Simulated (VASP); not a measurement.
# Al3Si2N3 (P4/mmm) in VASP: notebook

Runs on Al3Si2N3. Level: PBE. Tasks: single point.

Everything below comes from runs of VASP 6.6.1. Logs are shortened: lines on timing, memory, paths and dates and some standing lists are left out, and cuts for length are marked.

### Step 1. The cell of the first run

The structure is tetragonal, space group P4/mmm (No. 123). Conventional cell: a = 4.005 Å, b = 4.005 Å, c = 6.706 Å, α = 90.00°, β = 90.00°, γ = 90.00°. Within 3.4 Å of Al (site symmetry mmm) lie 4 Si at 2.60 Å and 4 Al at 2.83 Å and 2 N at 3.35 Å. Al (site symmetry 4/mmm) has 4 N at 2.00 Å within 2.7 Å. Si (site symmetry 4mm) has 1 N at 1.70 Å within 2.3 Å. N (site symmetry mmm) has 2 Al at 2.00 Å and 2 N at 2.00 Å and 4 Si at 2.63 Å within 2.7 Å. N (site symmetry 4/mmm) has 2 Si at 1.70 Å and 4 N at 2.00 Å within 2.3 Å.

The cell was generated, and may not be a known phase.

### Step 2. Single point, PBE

The input, INCAR:

```
PREC = Accurate ; ENCUT = 600
EDIFF = 1E-6 ; ISMEAR = 0
SIGMA = 0.2 ; LREAL = F
LASPH = T ; NELM = 120
ALGO = Normal ; ISIF = 2
LWAVE = F ; LCHARG = F
GGA = PE ; NBANDS = 26
GGA_COMPAT = F
```

The input, KPOINTS:

```
Automatic mesh
0
Gamma
  4 4 2
```

The input, POSCAR:

```
Al3Si2N3
1.0
    4.0053647717      0.0000000000      0.0000000000
    0.0000000000      4.0053647717      0.0000000000
    0.0000000000      0.0000000000      6.7062210371
Al Si N
3 2 3
Direct
    0.0000000000      0.5000000000      0.5000000000
    0.5000000000      0.0000000000      0.5000000000
    0.5000000000      0.5000000000      0.0000000000
    0.0000000000      0.0000000000      0.2537256589
    0.0000000000      0.0000000000      0.7462743411
    0.0000000000      0.5000000000      0.0000000000
    0.5000000000      0.0000000000      0.0000000000
    0.0000000000      0.0000000000      0.0000000000
```

Potentials or basis: VASP PAW PBE potentials, release 64 (Al, Si, N).

On the command line:

```console
> cat potpaw_PBE.64/Al/POTCAR potpaw_PBE.64/Si/POTCAR potpaw_PBE.64/N/POTCAR > POTCAR
> mpirun -np 1 vasp_std > vasp.out
```

OUTCAR:

```text
PREC = Accurate
   ENCUT = 600
   EDIFF = 1E-6
   ISMEAR = 0
   LREAL = F
   LASPH = T
   NELM = 120
   ISIF = 2
   GGA = PE

 ion  position               nearest neighbor table
   1  0.000  0.500  0.500-   4 2.60   5 2.60   4 2.60   5 2.60   2 2.83   2 2.83   2 2.83   2 2.83

   2  0.500  0.000  0.500-   4 2.60   5 2.60   4 2.60   5 2.60   1 2.83   1 2.83   1 2.83   1 2.83

   3  0.500  0.500  0.000-   6 2.00   7 2.00   7 2.00   6 2.00
   4  0.000  0.000  0.254-   8 1.70   2 2.60   1 2.60   1 2.60   2 2.60
   5  0.000  0.000  0.746-   8 1.70   2 2.60   1 2.60   1 2.60   2 2.60
   6  0.000  0.500  0.000-   3 2.00   3 2.00
   7  0.500  0.000  0.000-   3 2.00   3 2.00
   8  0.000  0.000  0.000-   4 1.70   5 1.70

  LATTYP: Found a simple tetragonal cell.
 ALAT       =     4.0053647717
 C/A-ratio  =     1.6743096870

  Lattice vectors:

 A1 = (   4.0053647717,   0.0000000000,   0.0000000000)
 A2 = (   0.0000000000,   4.0053647717,   0.0000000000)
 A3 = (   0.0000000000,   0.0000000000,   6.7062210371)

Analysis of symmetry for initial positions (statically):
=====================================================================
 Subroutine PRICEL returns:
 Original cell was already a primitive cell.

 Routine SETGRP: Setting up the symmetry group for a
 simple tetragonal supercell.

 Subroutine GETGRP returns: Found 16 space group operations
 (whereof 16 operations were pure point group operations)
 out of a pool of 16 trial point group operations.

The static configuration has the point symmetry D_4h.

Analysis of symmetry for dynamics (positions and initial velocities):
=====================================================================
 Subroutine PRICEL returns:
 Original cell was already a primitive cell.

 Routine SETGRP: Setting up the symmetry group for a
 simple tetragonal supercell.

 Subroutine GETGRP returns: Found 16 space group operations
 (whereof 16 operations were pure point group operations)
 out of a pool of 16 trial point group operations.

The dynamic configuration has the point symmetry D_4h.

 Subroutine INISYM returns: Found 16 space group operations
 (whereof 16 operations are pure point group operations),
 and found     1 'primitive' translations

----------------------------------------------------------------------------------------

                                     Primitive cell

  volume of cell :     107.5875

  direct lattice vectors                    reciprocal lattice vectors
     4.005364772  0.000000000  0.000000000     0.249665151  0.000000000  0.000000000
     0.000000000  4.005364772  0.000000000     0.000000000  0.249665151  0.000000000
     0.000000000  0.000000000  6.706221037     0.000000000  0.000000000  0.149115276

  length of vectors
     4.005364772  4.005364772  6.706221037     0.249665151  0.249665151  0.149115276

  position of ions in fractional coordinates (direct lattice)
     0.000000000  0.500000000  0.500000000
     0.500000000  0.000000000  0.500000000
     0.500000000  0.500000000  0.000000000
     0.000000000  0.000000000  0.253725659
     0.000000000  0.000000000  0.746274341
     0.000000000  0.500000000  0.000000000
     0.500000000  0.000000000  0.000000000
     0.000000000  0.000000000  0.000000000

  ion indices of the primitive-cell ions
   primitive index   ion index
                 1           1
                 2           2
                 3           3
                 4           4
                 5           5
                 6           6
                 7           7
                 8           8

----------------------------------------------------------------------------------------

 KPOINTS: Automatic mesh

Automatic generation of k-mesh.
 Grid dimensions read from file:
 generate k-points for:    4    4    2

 Generating k-lattice:

  Cartesian coordinates                     Fractional coordinates (reciprocal lattice)
     0.062416288  0.000000000  0.000000000     0.250000000  0.000000000  0.000000000
     0.000000000  0.062416288  0.000000000     0.000000000  0.250000000  0.000000000
     0.000000000  0.000000000  0.074557638     0.000000000  0.000000000  0.500000000

  Length of vectors
     0.062416288  0.062416288  0.074557638

  Shift w.r.t. Gamma in fractional coordinates (k-lattice)
     0.000000000  0.000000000  0.000000000

 Subroutine IBZKPT returns following result:
 ===========================================

 Found     12 irreducible k-points:

 Following reciprocal coordinates:
            Coordinates               Weight
  0.000000  0.000000  0.000000      1.000000
  0.250000  0.000000  0.000000      4.000000
  0.500000  0.000000  0.000000      2.000000
  0.250000  0.250000  0.000000      4.000000
  0.500000  0.250000  0.000000      4.000000
  0.500000  0.500000  0.000000      1.000000
  0.000000  0.000000  0.500000      1.000000
  0.250000  0.000000  0.500000      4.000000
  0.500000  0.000000  0.500000      2.000000
  0.250000  0.250000  0.500000      4.000000
  0.500000  0.250000  0.500000      4.000000
  0.500000  0.500000  0.500000      1.000000
   k-points           NKPTS =     12   k-points in BZ     NKDIM =     12   number of bands    NBANDS=     26
   number of dos      NEDOS =    301   number of ions     NIONS =      8
   total plane-waves  NPLWV =  55296
   dimension x,y,z NGX =    32 NGY =   32 NGZ =   54
   dimension x,y,z NGXF=    64 NGYF=   64 NGZF=  108
   ions per type =               3   2   3
   NGX,Y,Z   is equivalent  to a cutoff of  13.28, 13.28, 13.39 a.u.
   NGXF,Y,Z  is equivalent  to a cutoff of  26.56, 26.56, 26.77 a.u.
 SYSTEM =  unknown system
   PREC   = accura    normal or accurate (medium, high low for compatibility)
   ISTART =      0    job   : 0-new  1-cont  2-samecut
   ICHARG =      2    charge: 1-file 2-atom 10-const
   ISPIN  =      1    spin polarized calculation?
   LNONCOLLINEAR =      F non collinear calculations
   LSORBIT =      F    spin-orbit coupling
   LASPH  =      T    aspherical Exc in radial PAW
   ENCUT  =  600.0 eV  44.10 Ry    6.64 a.u.   8.00  8.00 13.39*2*pi/ulx,y,z
   NELM   =    120;   NELMIN=  2; NELMDL= -5     # of ELM steps
   EDIFF  = 0.1E-05   stopping-criterion for ELM
   LREAL  =      F    real-space projection
   EDIFFG = 0.1E-04   stopping-criterion for IOM
   NSW    =      0    number of steps for IOM
   IBRION =     -1    ionic relax: 0-MD 1-quasi-New 2-CG
   NFREE  =      0    steps in history (QN), initial steepest desc. (CG)
   ISIF   =      2    stress and relaxation
   ISYM   =      2    0-nonsym 1-usesym 2-fastsym
   POTIM  = 0.5000    time-step for ionic-motion
   TEBEG  =    0.0;   TEEND  =   0.0 temperature during run
   PSTRESS=    0.0 pullay stress
   NELECT =      32.0000    total number of electrons
   NUPDOWN=      -1.0000    fix difference up-down
   EMIN   =  10.00;   EMAX   =-10.00  energy-range for DOS
   EFERMI =   0.00;   METHOD = LEGACY
   ISMEAR =     0;   SIGMA  =   0.20  broadening in eV -4-tet -1-fermi 0-gaus
   EFERMI_NEDOS =   21; number of points for ismear=-14 and -15
   IALGO  =     38    algorithm
   IMIX   =      4    mixing-type and parameters
     AMIX     =   0.40;   BMIX     =  1.00
     AMIX_MAG =   1.60;   BMIX_MAG =  1.00
  volume/ion in A,a.u.               =      13.45        90.75
  Fermi-wavevector in a.u.,A,eV,Ry     =   1.092792  2.065077 16.247999  1.194194
  Thomas-Fermi vector in A             =   2.229065
   LORBIT       =      0    0 simple, 1 ext, 2 COOP (PROOUT), +10 PAW based schemes
   GGA     = PE    functional components
   LHFCALC =     F    Hartree Fock is set to
   AEXX    =    0.0000 exact exchange contribution
   IVDW    =     0    specifies the selected vdW correction
   LEPSILON=     F    determine dielectric tensor
   LRPA    =     F    only Hartree local field effects (RPA)
 non-spin polarized calculation
 Gauss-broadening in eV      SIGMA  =   0.20
  energy-cutoff  :      600.00
  volume of cell :      107.59
 maximum number of plane-waves:      3648
 NGX is ok and might be reduce to    32

 number of electron      32.0000006 magnetization

 Free energy of the ion-electron system (eV)
  ---------------------------------------------------
  ext. energy  EPLUGINS =         0.00000000
  ---------------------------------------------------
  free energy    TOTEN  =       -41.70316132 eV

  energy without entropy =      -41.64227890  energy(sigma->0) =      -41.67272011

 E-fermi :   7.2544     XC(G=0): -10.4418

 val. band max:        7.2412524716   @ k =   0.5000   0.5000   0.0000
 cond. band min:       7.2813285077   @ k =   0.5000   0.2500   0.0000
 fundamental gap:      0.0400760361
 Fermi energy:         7.2543796474

 k-point     1 :       0.0000    0.0000    0.0000
  band No.  band energies     occupation
      1     -11.5166      2.00000
      2      -5.8722      2.00000
      3      -4.7757      2.00000
      4      -3.3792      2.00000
      5      -3.3590      2.00000
      6      -0.6214      2.00000
[... 18 lines left out ...]
     25      13.1939      0.00000
     26      13.2058      0.00000

 k-point     2 :       0.2500    0.0000    0.0000
  band No.  band energies     occupation
      1     -11.2222      2.00000
      2      -6.7468      2.00000
      3      -5.1122      2.00000
      4      -3.1055      2.00000
      5      -2.9288      2.00000
      6      -0.3568      2.00000
[... 18 lines left out ...]
     25      11.8621      0.00000
     26      12.5125      0.00000

 k-point     3 :       0.5000    0.0000    0.0000
  band No.  band energies     occupation
      1     -10.8186      2.00000
      2      -7.7363      2.00000
      3      -5.0864      2.00000
      4      -2.7946      2.00000
      5      -2.1928      2.00000
      6      -0.0064      2.00000
[... 224 lines left out ...]
 k-point    11 :       0.5000    0.2500    0.5000
  band No.  band energies     occupation
      1     -10.4957      2.00000
      2      -7.5913      2.00000
      3      -6.3409      2.00000
      4      -3.2525      2.00000
      5      -0.0840      2.00000
      6       0.3576      2.00000
[... 18 lines left out ...]
     25      13.4499      0.00000
     26      13.5593      0.00000

 k-point    12 :       0.5000    0.5000    0.5000
  band No.  band energies     occupation
      1     -10.0340      2.00000
      2      -7.4381      2.00000
      3      -7.4381      2.00000
      4      -2.8228      2.00000
      5      -0.3628      2.00000
      6       0.4282      2.00000
[... 18 lines left out ...]
     25      13.9332      0.00000
     26      15.5314      0.00000

------------------------ aborting loop because EDIFF is reached ----------------------------------------

  FORCE on cell =-STRESS in cart. coord.  units (eV):
  Direction    XX          YY          ZZ          XY          YZ          ZX
  --------------------------------------------------------------------------------------
  -------------------------------------------------------------------------------------
  Total        0.2181939      0.2181939     -0.3093968      0.0000000     -0.0000000      0.0000000
  in kB        3.2493109      3.2493109     -4.6074894      0.0000000     -0.0000000      0.0000000
  external PRESSURE =       0.6303775 kB  Pullay stress =       0.0000000 kB

 VOLUME and BASIS-vectors are now :
 -----------------------------------------------------------------------------
  energy-cutoff  :      600.00
  volume of cell :      107.59
      direct lattice vectors                 reciprocal lattice vectors
     4.005364772  0.000000000  0.000000000     0.249665151  0.000000000  0.000000000
     0.000000000  4.005364772  0.000000000     0.000000000  0.249665151  0.000000000
     0.000000000  0.000000000  6.706221037     0.000000000  0.000000000  0.149115276

 POSITION                                       TOTAL-FORCE (eV/Angst)
 -----------------------------------------------------------------------------------
      0.00000      2.00268      3.35311         0.000000      0.000000      0.000000
      2.00268      0.00000      3.35311         0.000000      0.000000      0.000000
      2.00268      2.00268      0.00000         0.000000      0.000000      0.000000
      0.00000      0.00000      1.70154         0.000000     -0.000000     -0.002518
      0.00000      0.00000      5.00468        -0.000000      0.000000      0.002518
      0.00000      2.00268      0.00000         0.000000      0.000000      0.000000
      2.00268      0.00000      0.00000         0.000000      0.000000      0.000000
      0.00000      0.00000      0.00000         0.000000      0.000000      0.000000
 -----------------------------------------------------------------------------------
    total drift:                                0.000000      0.000000     -0.000000

  FREE ENERGIE OF THE ION-ELECTRON SYSTEM (eV)
  ---------------------------------------------------
  free  energy   TOTEN  =       -41.7031613204 eV

  energy  without entropy=      -41.6422788961  energy(sigma->0) =      -41.67272011
```

Wall time 19 s (1 thread of Intel Xeon 8481C, shared host); peak memory 0.23 GiB.

What came out:

```
Free energy            : -41.7032 eV
Pressure               : 0.1 GPa
Band gap on the k mesh : zero (bands 16 and 17 overlap by 2.15 eV)
```

Forces in eV/Å, atoms in the order of the input:
```
Al   0.000  0.000  0.000
Al   0.000  0.000  0.000
Al   0.000  0.000  0.000
Si   0.000  0.000 -0.003
Si   0.000  0.000  0.003
N    0.000  0.000  0.000
N    0.000  0.000  0.000
N    0.000  0.000  0.000
```

Levels at points of the mesh, in eV from the Fermi level:
| k point | band 13 | band 14 | band 15 | band 16 | band 17 | band 18 | band 19 | band 20 |
| --- | --- | --- | --- | --- | --- | --- | --- | --- |
| (0.00, 0.00, 0.00) | -2.10 | -2.03 | -1.02 | -0.39 | -0.12 | -0.12 | 0.14 | 3.14 |
| (0.50, 0.00, 0.00) | -1.64 | -1.26 | -0.82 | -0.08 | 0.51 | 0.80 | 1.27 | 1.71 |
| (0.50, 0.50, 0.00) | -1.74 | -1.74 | -1.68 | -0.78 | -0.65 | -0.01 | 0.38 | 0.38 |
| (0.00, 0.00, 0.50) | -2.62 | -2.33 | -0.42 | 1.02 | 1.19 | 1.19 | 1.44 | 3.12 |
| (0.50, 0.00, 0.50) | -2.18 | -1.71 | -1.51 | -0.76 | 1.54 | 1.59 | 1.72 | 2.48 |
| (0.50, 0.50, 0.50) | -2.50 | -2.50 | -1.68 | -1.13 | -1.13 | -0.78 | -0.58 | 2.02 |

Caveat: the k points lie up to 0.47 Å⁻¹ apart, too coarse for converged energies and pressures of a metal.

### Step 3. Single point, PBE

This run uses another cell than the first one, of 11.57 Å³/atom.

The input, INCAR:

```
ALGO = Normal
EDIFF = 1E-6
ENCUT = 600
GGA = PE
GGA_COMPAT = F
ISIF = 2
ISMEAR = 0
LASPH = T
LCHARG = F
LREAL = F
LWAVE = F
NBANDS = 26
NELM = 120
PREC = Accurate
SIGMA = 0.2
```

The input, KPOINTS:

```
k-points
0
Gamma
  4 4 3
```

The input, POSCAR:

```
Al3Si2N3
1.0
    3.2474138982      0.0000000000      0.0000000000
    0.0000000000      3.2474138982      0.0000000000
    0.0000000000      0.0000000000      8.7807160009
Al Si N
3 2 3
Direct
    0.0000000000      0.0000000000      0.2838408660
    0.0000000000      0.0000000000      0.7161591340
    0.5000000000      0.5000000000      0.0000000000
    0.0000000000      0.0000000000      0.0000000000
    0.5000000000      0.5000000000      0.5000000000
    0.5000000000      0.5000000000      0.6995323812
    0.5000000000      0.5000000000      0.3004676188
    0.0000000000      0.0000000000      0.5000000000
```

Potentials or basis: VASP PAW PBE potentials, release 64 (Al, Si, N).

On the command line:

```console
> cat potpaw_PBE.64/Al/POTCAR potpaw_PBE.64/Si/POTCAR potpaw_PBE.64/N/POTCAR > POTCAR
> mpirun -np 1 vasp_std > vasp.out
```

Run time: 27 s. Hardware: 1 thread of Intel Xeon 8481C, shared host; peak memory 0.22 GiB.

The run converged. Its results:

```yaml
Free_energy: -47.8355 eV
Pressure: 0.0 GPa
Largest_force: 0.050 eV/Å
Band_gap_on_the_k_mesh: zero (bands 16 and 17 overlap by 3.53 eV)
```

Forces on the atoms (eV/Å):
```
Al   0.000  0.000  0.018
Al   0.000  0.000 -0.018
Al   0.000  0.000  0.000
Si   0.000  0.000  0.000
Si   0.000  0.000  0.000
N    0.000  0.000  0.050
N    0.000  0.000 -0.050
N    0.000  0.000  0.000
```

Stress tensor (GPa, compression positive):
```
-0.19  0.00  0.00
 0.00 -0.19  0.00
 0.00  0.00  0.38
```

Levels at points of the mesh, in eV from the Fermi level:
```
           k point  band 12  band 13  band 14  band 15  band 16  band 17  band 18  band 19  band 20  band 21
(0.00, 0.00, 0.00)    -2.79    -2.54    -2.54    -1.00    -0.48    -0.48     0.67     1.49     2.62     2.69
(0.50, 0.00, 0.00)    -3.88    -3.81    -3.41    -2.38     0.20     0.67     1.08     2.89     3.22     3.58
(0.50, 0.50, 0.00)    -6.17    -5.35    -3.73    -3.73    -3.09    -2.80     0.48     1.71     1.72     1.72
```

Caveat: the k points lie up to 0.48 Å⁻¹ apart, too coarse for converged energies and pressures of a metal.

The gap in the log of VASP goes by the Fermi energy; the results here count the filled bands.